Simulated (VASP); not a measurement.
# Ta (P6_3/mmc) in VASP: notebook

Ta is run at these levels: r2SCAN; tasks: relaxation of cell and atoms, single point.

Program: VASP 6.6.1. These are calculated values, not measurements. Logs are shortened: lines on timing, memory, paths and dates and some standing lists are left out, and cuts for length are marked.

### Step 1. The cell of the first run

Symmetry: P6_3/mmc, No. 194, hexagonal system. Conventional cell: a = 3.048 Å, b = 3.048 Å, c = 9.832 Å, α = 90.00°, β = 90.00°, γ = 120.00°. Within 4.0 Å of Ta (site symmetry -3m) lie 12 Ta at 3.02 to 3.05 Å. Within 4.0 Å of Ta (site symmetry -6m2) lie 12 Ta at 3.02 to 3.05 Å.

This isn't the form of Ta at room conditions, which is bcc.

### Step 2. Relaxation of cell and atoms, r2SCAN

Input file POSCAR:

```
Ta
1.0
    3.0484495144      0.0000000000      0.0000000000
   -1.5242247572      2.6400347216      0.0000000000
    0.0000000000      0.0000000000      9.8318513652
Ta
4
Direct
    0.0000000000      0.0000000000      0.0000000000
    0.0000000000      0.0000000000      0.5000000000
    0.3333333333      0.6666666667      0.7500000000
    0.6666666667      0.3333333333      0.2500000000
```

Input file INCAR.step1:

```
SYSTEM = Ta
PREC = Accurate
ENCUT = 600
ISMEAR = 0
SIGMA = 0.1
LREAL = .False.
LASPH = .True.
NELM = 60
GGA = PE
ALGO = Normal
EDIFF = 1E-4
LWAVE = .True.
LCHARG = .False.
```

Input file INCAR.step2:

```
SYSTEM = Ta
PREC = Accurate
ENCUT = 600
EDIFF = 1E-6
ISMEAR = 0
SIGMA = 0.1
LREAL = .False.
LASPH = .True.
NELM = 60
ALGO = Normal
ISIF = 3
LWAVE = .False.
LCHARG = .False.
METAGGA = R2SCAN
LMIXTAU = .True.
IBRION = 2
NSW = 90
EDIFFG = -0.04
ISTART = 1
```

Input file KPOINTS:

```
regular mesh
0
Gamma
  6 6 2
  0 0 0
```

Potentials or basis: VASP PAW PBE potentials, release 64 (Ta_pv).

Command:

```console
cat potpaw_PBE.64/Ta_pv/POTCAR > POTCAR
cp INCAR.step1 INCAR
mpirun -np 1 vasp_std > vasp.out
cp INCAR.step2 INCAR
mpirun -np 1 vasp_std > vasp.out
```

OUTCAR:

```text
SYSTEM = Ta
   PREC = Accurate
   ENCUT = 600
   EDIFF = 1E-6
   ISMEAR = 0
   LREAL = .False.
   LASPH = .True.
   NELM = 60
   ISIF = 3
   METAGGA = R2SCAN
   IBRION = 2
   NSW = 90
   EDIFFG = -0.04
   ISTART = 1

 ion  position               nearest neighbor table
   1  0.000  0.000  0.000-   3 3.02   4 3.02   3 3.02   4 3.02   4 3.02   3 3.02
   2  0.000  0.000  0.500-   3 3.02   4 3.02   3 3.02   4 3.02   4 3.02   3 3.02
   3  0.333  0.667  0.750-   1 3.02   2 3.02   1 3.02   2 3.02   1 3.02   2 3.02
   4  0.667  0.333  0.250-   1 3.02   2 3.02   1 3.02   2 3.02   1 3.02   2 3.02

  LATTYP: Found a hexagonal cell.
 ALAT       =     3.0484495144
 C/A-ratio  =     3.2251973729

  Lattice vectors:

 A1 = (   3.0484495144,   0.0000000000,   0.0000000000)
 A2 = (  -1.5242247572,   2.6400347216,   0.0000000000)
 A3 = (   0.0000000000,   0.0000000000,   9.8318513652)

Analysis of symmetry for initial positions (statically):
=====================================================================
 Subroutine PRICEL returns:
 Original cell was already a primitive cell.

 Routine SETGRP: Setting up the symmetry group for a
 hexagonal supercell.

 Subroutine GETGRP returns: Found 24 space group operations
 (whereof 12 operations were pure point group operations)
 out of a pool of 24 trial point group operations.

The static configuration has the point symmetry D_3d.
 The point group associated with its full space group is D_6h.

Analysis of symmetry for dynamics (positions and initial velocities):
=====================================================================
 Subroutine PRICEL returns:
 Original cell was already a primitive cell.

 Routine SETGRP: Setting up the symmetry group for a
 hexagonal supercell.

 Subroutine GETGRP returns: Found 24 space group operations
 (whereof 12 operations were pure point group operations)
 out of a pool of 24 trial point group operations.

The dynamic configuration has the point symmetry D_3d.
 The point group associated with its full space group is D_6h.

 Subroutine INISYM returns: Found 24 space group operations
 (whereof 12 operations are pure point group operations),
 and found     1 'primitive' translations

----------------------------------------------------------------------------------------

                                     Primitive cell

  volume of cell :      79.1269

  direct lattice vectors                    reciprocal lattice vectors
     3.048449514  0.000000000  0.000000000     0.328035611  0.189391448  0.000000000
    -1.524224757  2.640034722  0.000000000     0.000000000  0.378782897  0.000000000
     0.000000000  0.000000000  9.831851365     0.000000000  0.000000000  0.101710244

  length of vectors
     3.048449514  3.048449514  9.831851365     0.378782897  0.378782897  0.101710244

  position of ions in fractional coordinates (direct lattice)
     0.000000000  0.000000000  0.000000000
     0.000000000  0.000000000  0.500000000
     0.333333333  0.666666667  0.750000000
     0.666666667  0.333333333  0.250000000

  ion indices of the primitive-cell ions
   primitive index   ion index
                 1           1
                 2           2
                 3           3
                 4           4

----------------------------------------------------------------------------------------

 KPOINTS: regular mesh

Automatic generation of k-mesh.
 Grid dimensions read from file:
 generate k-points for:    6    6    2

 Generating k-lattice:

  Cartesian coordinates                     Fractional coordinates (reciprocal lattice)
     0.054672602  0.031565241  0.000000000     0.166666667  0.000000000  0.000000000
     0.000000000  0.063130483  0.000000000     0.000000000  0.166666667  0.000000000
     0.000000000  0.000000000  0.050855122     0.000000000  0.000000000  0.500000000

  Length of vectors
     0.063130483  0.063130483  0.050855122

  Shift w.r.t. Gamma in fractional coordinates (k-lattice)
     0.000000000  0.000000000  0.000000000

 Subroutine IBZKPT returns following result:
 ===========================================

 Found     14 irreducible k-points:

 Following reciprocal coordinates:
            Coordinates               Weight
  0.000000  0.000000  0.000000      1.000000
  0.166667 -0.000000  0.000000      6.000000
  0.333333  0.000000  0.000000      6.000000
  0.500000 -0.000000  0.000000      3.000000
  0.166667  0.166667  0.000000      6.000000
  0.333333  0.166667  0.000000     12.000000
  0.333333  0.333333  0.000000      2.000000
  0.000000  0.000000  0.500000      1.000000
  0.166667 -0.000000  0.500000      6.000000
  0.333333  0.000000  0.500000      6.000000
  0.500000 -0.000000  0.500000      3.000000
  0.166667  0.166667  0.500000      6.000000
  0.333333  0.166667  0.500000     12.000000
  0.333333  0.333333  0.500000      2.000000
   k-points           NKPTS =     14   k-points in BZ     NKDIM =     14   number of bands    NBANDS=     26
   number of dos      NEDOS =    301   number of ions     NIONS =      4
   total plane-waves  NPLWV =  46080
   dimension x,y,z NGX =    24 NGY =   24 NGZ =   80
   dimension x,y,z NGXF=    48 NGYF=   48 NGZF=  160
   ions per type =               4
   NGX,Y,Z   is equivalent  to a cutoff of  13.09, 13.09, 13.53 a.u.
   NGXF,Y,Z  is equivalent  to a cutoff of  26.18, 26.18, 27.05 a.u.
 SYSTEM =  Ta
   PREC   = accura    normal or accurate (medium, high low for compatibility)
   ISTART =      1    job   : 0-new  1-cont  2-samecut
   ICHARG =      0    charge: 1-file 2-atom 10-const
   ISPIN  =      1    spin polarized calculation?
   LNONCOLLINEAR =      F non collinear calculations
   LSORBIT =      F    spin-orbit coupling
   LASPH  =      T    aspherical Exc in radial PAW
   ENCUT  =  600.0 eV  44.10 Ry    6.64 a.u.   6.09  6.09 19.64*2*pi/ulx,y,z
   NELM   =     60;   NELMIN=  2; NELMDL=  0     # of ELM steps
   EDIFF  = 0.1E-05   stopping-criterion for ELM
   LREAL  =      F    real-space projection
   EDIFFG = -.4E-01   stopping-criterion for IOM
   NSW    =     90    number of steps for IOM
   IBRION =      2    ionic relax: 0-MD 1-quasi-New 2-CG
   NFREE  =      1    steps in history (QN), initial steepest desc. (CG)
   ISIF   =      3    stress and relaxation
   ISYM   =      2    0-nonsym 1-usesym 2-fastsym
   POTIM  = 0.5000    time-step for ionic-motion
   TEBEG  =    0.0;   TEEND  =   0.0 temperature during run
   PSTRESS=    0.0 pullay stress
   NELECT =      44.0000    total number of electrons
   NUPDOWN=      -1.0000    fix difference up-down
   EMIN   =  10.00;   EMAX   =-10.00  energy-range for DOS
   EFERMI =   0.00;   METHOD = LEGACY
   ISMEAR =     0;   SIGMA  =   0.10  broadening in eV -4-tet -1-fermi 0-gaus
   EFERMI_NEDOS =   21; number of points for ismear=-14 and -15
   IALGO  =     38    algorithm
   IMIX   =      4    mixing-type and parameters
     AMIX     =   0.40;   BMIX     =  1.00
     AMIX_MAG =   1.60;   BMIX_MAG =  1.00
  volume/ion in A,a.u.               =      19.78       133.49
  Fermi-wavevector in a.u.,A,eV,Ry     =   1.346225  2.543997 24.658144  1.812322
  Thomas-Fermi vector in A             =   2.474074
   LORBIT       =      0    0 simple, 1 ext, 2 COOP (PROOUT), +10 PAW based schemes
   METAGGA = R2SCAN    functional components
   LHFCALC =     F    Hartree Fock is set to
   AEXX    =    0.0000 exact exchange contribution
   IVDW    =     0    specifies the selected vdW correction
   LEPSILON=     F    determine dielectric tensor
   LRPA    =     F    only Hartree local field effects (RPA)
 conjugate gradient relaxation of ions
 non-spin polarized calculation
 Gauss-broadening in eV      SIGMA  =   0.10
  energy-cutoff  :      600.00
  volume of cell :       79.13
 maximum number of plane-waves:      2694
   NGX = 13   NGY = 13   NGZ = 39

--------------------------------------- Ionic step        1  -------------------------------------------

 number of electron      44.0000005 magnetization

 Free energy of the ion-electron system (eV)
  ---------------------------------------------------
  ext. energy  EPLUGINS =         0.00000000
  ---------------------------------------------------
  free energy    TOTEN  =      -193.00049212 eV

  energy without entropy =     -192.96419866  energy(sigma->0) =     -192.98234539

------------------------ aborting loop because EDIFF is reached ----------------------------------------

  FORCE on cell =-STRESS in cart. coord.  units (eV):
  Direction    XX          YY          ZZ          XY          YZ          ZX
  --------------------------------------------------------------------------------------
  -------------------------------------------------------------------------------------
  Total       -5.9014279     -5.9014279     -3.9358965      0.0000000      0.0000000     -0.0000000
  in kB     -119.4933505   -119.4933505    -79.6948586      0.0000000      0.0000000     -0.0000000
  external PRESSURE =    -106.2271865 kB  Pullay stress =       0.0000000 kB
[... 251 lines left out ...]
  energy  without entropy=     -193.1576639826  energy(sigma->0) =     -193.17671169

--------------------------------------- Ionic step        8  -------------------------------------------

 number of electron      44.0000010 magnetization

 Free energy of the ion-electron system (eV)
  ---------------------------------------------------
  ext. energy  EPLUGINS =         0.00000000
  ---------------------------------------------------
  free energy    TOTEN  =      -193.19651186 eV

  energy without entropy =     -193.15902453  energy(sigma->0) =     -193.17776820

 E-fermi :   5.5887     XC(G=0): -13.5820

 val. band max:        5.5344182082   @ k =   0.3333   0.1667   0.0000
 cond. band min:       5.6022861203   @ k =   0.1667  -0.0000   0.5000
 fundamental gap:      0.0678679121
 Fermi energy:         5.5887341528

 k-point     1 :       0.0000    0.0000    0.0000
  band No.  band energies     occupation
      1     -30.3296      2.00000
      2     -29.8452      2.00000
      3     -29.7999      2.00000
      4     -29.3896      2.00000
      5     -29.3896      2.00000
      6     -29.3537      2.00000
[... 426 lines left out ...]
  FREE ENERGIE OF THE ION-ELECTRON SYSTEM (eV)
  ---------------------------------------------------
  free  energy   TOTEN  =      -193.1965118576 eV

  energy  without entropy=     -193.1590245333  energy(sigma->0) =     -193.17776820

 reached required accuracy - stopping structural energy minimisation
```

Wall time 16 min (1 thread of Oxide Virtual Turin-like, shared host); peak memory 0.21 GiB.

Results:

```
Free energy                           : -193.1965 eV
Relaxed volume                        : 18.58 Å³/atom
Relaxed cell                          : a = 2.950 Å, b = 2.950 Å, c = 9.858 Å, α = 90.00°, β = 90.00°, γ = 120.00°
Space group after relaxing (to 0.1 Å) : P6_3/mmc (No. 194)
Energy gained by relaxing             : 49.0 meV/atom
Ionic steps                           : 8
Pressure after relaxing               : 0.0 GPa
Band gap on the k mesh                : zero (bands 22 and 23 overlap by 1.26 eV)
```

The path:
| step | energy change (eV) | largest force (eV/Å) | pressure (GPa) | volume (Å³) |
| --- | --- | --- | --- | --- |
| 1 | 0.0000 | 0.0000 | -10.62 | 79.13 |
| 2 | 0.6949 | 0.0000 | 34.13 | 65.02 |
| 3 | -0.1734 | 0.0000 | -0.12 | 74.49 |
| 4 | -0.1738 | 0.0000 | 0.38 | 74.30 |
| 5 | -0.1958 | 0.0000 | 0.43 | 74.15 |
| 6 | -0.1958 | 0.0000 | 0.43 | 74.15 |
| 7 | -0.1953 | 0.0000 | -0.80 | 74.62 |
| 8 | -0.1960 | 0.0000 | 0.00 | 74.31 |

Final structure:
```yaml
crystal:
  lattice:
    - [2.95039, 0.00000, 0.00000]
    - [-1.47519, 2.55511, 0.00000]
    - [0.00000, 0.00000, 9.85763]
  atoms:
    - { symbol: Ta, position: [0.00000, 0.00000, 0.00000] }
    - { symbol: Ta, position: [0.00000, 0.00000, 0.50000] }
    - { symbol: Ta, position: [0.33333, 0.66667, 0.75000] }
    - { symbol: Ta, position: [0.66667, 0.33333, 0.25000] }
```

Levels at points of the mesh, in eV from the Fermi level:
| k point | band 18 | band 19 | band 20 | band 21 | band 22 | band 23 | band 24 | band 25 | band 26 |
| --- | --- | --- | --- | --- | --- | --- | --- | --- | --- |
| (0.00, 0.00, 0.00) | -0.97 | 0.11 | 0.21 | 0.35 | 0.35 | 0.42 | 0.42 | 0.92 | 0.92 |
| (0.50, 0.00, 0.00) | -2.61 | -2.27 | -1.01 | -0.70 | 0.45 | 0.65 | 1.34 | 2.18 | 2.49 |
| (0.00, 0.00, 0.50) | -0.60 | -0.32 | -0.32 | 0.49 | 0.49 | 0.49 | 0.49 | 0.81 | 0.81 |
| (0.50, 0.00, 0.50) | -3.26 | -1.02 | -1.02 | 0.21 | 0.21 | 0.99 | 0.99 | 1.25 | 1.25 |

Caveat: the k points lie up to 0.41 Å⁻¹ apart in the final cell, too coarse for converged energies and pressures of a metal; the PAW data sets were made with another functional, which shifts forces and pressure a little; spin-orbit coupling is left out, which moves the levels of the heavy elements.

### Step 3. Single point, r2SCAN

This run uses another cell than the first one, of 18.56 Å³/atom.

Input file POSCAR:

```
Ta
1.0
    2.9351195874      0.0000000000      0.0000000000
   -1.4675597937      2.5418881259      0.0000000000
    0.0000000000      0.0000000000      9.9515846005
Ta
4
Direct
    0.0000000000      0.0000000000      0.0000000000
    0.0000000000      0.0000000000      0.5000000000
    0.3333333333      0.6666666667      0.7500000000
    0.6666666667      0.3333333333      0.2500000000
```

Input file INCAR.step1:

```
SYSTEM = Ta
ALGO = Normal
EDIFF = 1E-4
ENCUT = 520
GGA = PE
ISMEAR = 0
LASPH = .TRUE.
LCHARG = .FALSE.
LREAL = .FALSE.
LWAVE = .TRUE.
NBANDS = 30
NELM = 100
PREC = Accurate
SIGMA = 0.1
```

Input file INCAR.step2:

```
SYSTEM = Ta
ALGO = Normal
EDIFF = 1E-7
ENCUT = 520
ISIF = 2
ISMEAR = 0
ISTART = 1
LASPH = .TRUE.
LCHARG = .TRUE.
LELF = .TRUE.
LMIXTAU = .TRUE.
LREAL = .FALSE.
LVHAR = .TRUE.
LWAVE = .FALSE.
METAGGA = R2SCAN
NBANDS = 30
NELM = 100
PREC = Accurate
SIGMA = 0.1
```

Input file KPOINTS:

```
k-points
0
G
  18 18 6
  0 0 0
```

Potentials or basis: VASP PAW PBE potentials, release 64 (Ta_pv).

Command:

```console
cat potpaw_PBE.64/Ta_pv/POTCAR > POTCAR
cp INCAR.step1 INCAR
mpirun -np 1 vasp_std > vasp.out
cp INCAR.step2 INCAR
mpirun -np 1 vasp_std > vasp.out
```

OUTCAR:

```text
SYSTEM = Ta
   EDIFF = 1E-7
   ENCUT = 520
   ISIF = 2
   ISMEAR = 0
   ISTART = 1
   LASPH = .TRUE.
   LREAL = .FALSE.
   METAGGA = R2SCAN
   NELM = 100
   PREC = Accurate

 ion  position               nearest neighbor table
   1  0.000  0.000  0.000-   3 3.01   4 3.01   4 3.01   3 3.01   4 3.01   3 3.01
   2  0.000  0.000  0.500-   3 3.01   4 3.01   4 3.01   3 3.01   4 3.01   3 3.01
   3  0.333  0.667  0.750-   1 3.01   2 3.01   1 3.01   2 3.01   1 3.01   2 3.01
   4  0.667  0.333  0.250-   1 3.01   2 3.01   1 3.01   2 3.01   1 3.01   2 3.01

[... 996 lines left out ...]
  --------------------------------------------------------------------------------------
  -------------------------------------------------------------------------------------
  Total        0.2374066      0.2374066      0.2571778      0.0000000      0.0000000      0.0000000
  in kB        5.1230538      5.1230538      5.5497002      0.0000000      0.0000000      0.0000000
  external PRESSURE =       5.2652692 kB  Pullay stress =       0.0000000 kB

 VOLUME and BASIS-vectors are now :
 -----------------------------------------------------------------------------
  energy-cutoff  :      520.00
  volume of cell :       74.25
      direct lattice vectors                 reciprocal lattice vectors
     2.935119587  0.000000000  0.000000000     0.340701621  0.196704172  0.000000000
    -1.467559794  2.541888126  0.000000000     0.000000000  0.393408345  0.000000000
     0.000000000  0.000000000  9.951584601     0.000000000  0.000000000  0.100486509

 POSITION                                       TOTAL-FORCE (eV/Angst)
 -----------------------------------------------------------------------------------
      0.00000      0.00000      0.00000        -0.000000      0.000000      0.000000
      0.00000      0.00000      4.97579        -0.000000      0.000000      0.000000
     -0.00000      1.69459      7.46369         0.000000      0.000000      0.000000
      1.46756      0.84730      2.48790        -0.000000     -0.000000     -0.000000
 -----------------------------------------------------------------------------------
    total drift:                                0.000000      0.000000     -0.000000

  FREE ENERGIE OF THE ION-ELECTRON SYSTEM (eV)
  ---------------------------------------------------
  free  energy   TOTEN  =      -193.2950175176 eV

  energy  without entropy=     -193.2774677580  energy(sigma->0) =     -193.28624264
```

OUTCAR.step1:

```text
SYSTEM = Ta
   EDIFF = 1E-4
   ENCUT = 520
   GGA = PE
   ISMEAR = 0
   LASPH = .TRUE.
   LREAL = .FALSE.
   NELM = 100
[... 1022 lines left out ...]
      0.00000      0.00000      4.97579         0.000000      0.000000      0.000000
     -0.00000      1.69459      7.46369         0.000000     -0.000000     -0.000000
      1.46756      0.84730      2.48790        -0.000000      0.000000     -0.000000
 -----------------------------------------------------------------------------------
    total drift:                                0.000000      0.000000     -0.000000

  FREE ENERGIE OF THE ION-ELECTRON SYSTEM (eV)
  ---------------------------------------------------
  free  energy   TOTEN  =       -46.2508526946 eV

  energy  without entropy=      -46.2312082461  energy(sigma->0) =      -46.24103047
```

OSZICAR.step1:

```text
N       E                     dE             d eps       ncg     rms          rms(c)
DAV:   1     0.418528551336E+03    0.41853E+03   -0.24440E+04  8880   0.152E+03
DAV:   2    -0.321086980800E+02   -0.45064E+03   -0.43993E+03  9858   0.447E+02
DAV:   3    -0.478779213413E+02   -0.15769E+02   -0.15051E+02 11258   0.751E+01
DAV:   4    -0.481958738060E+02   -0.31795E+00   -0.31465E+00 10726   0.973E+00
DAV:   5    -0.482027503591E+02   -0.68766E-02   -0.68712E-02 11122   0.119E+00    0.252E+01
DAV:   6    -0.467244608625E+02    0.14783E+01   -0.17010E+00 10270   0.953E+00    0.122E+01
DAV:   7    -0.462656694342E+02    0.45879E+00   -0.16153E+00 10208   0.870E+00    0.839E-01
DAV:   8    -0.462551053414E+02    0.10564E-01   -0.10003E-01 11418   0.265E+00    0.569E-01
DAV:   9    -0.462508792479E+02    0.42261E-02   -0.17741E-02 10920   0.103E+00    0.148E-01
DAV:  10    -0.462508526946E+02    0.26553E-04   -0.78323E-04 10138   0.189E-01
   1 F= -.46250853E+02 E0= -.46241030E+02  d E =-.196444E-01
```

It took 33 min on 1 thread of Oxide Virtual Turin-like, shared host; peak memory 0.35 GiB.

Results:

```yaml
Free_energy: -193.2950 eV
Pressure: 0.5 GPa
Band_gap_on_the_k_mesh: zero (bands 22 and 23 overlap by 1.33 eV)
```

Caveat: the PAW data sets were made with another functional, which shifts forces and pressure a little; spin-orbit coupling is left out, which moves the levels of the heavy elements.

The gap in the log of VASP goes by the Fermi energy; the results here count the filled bands.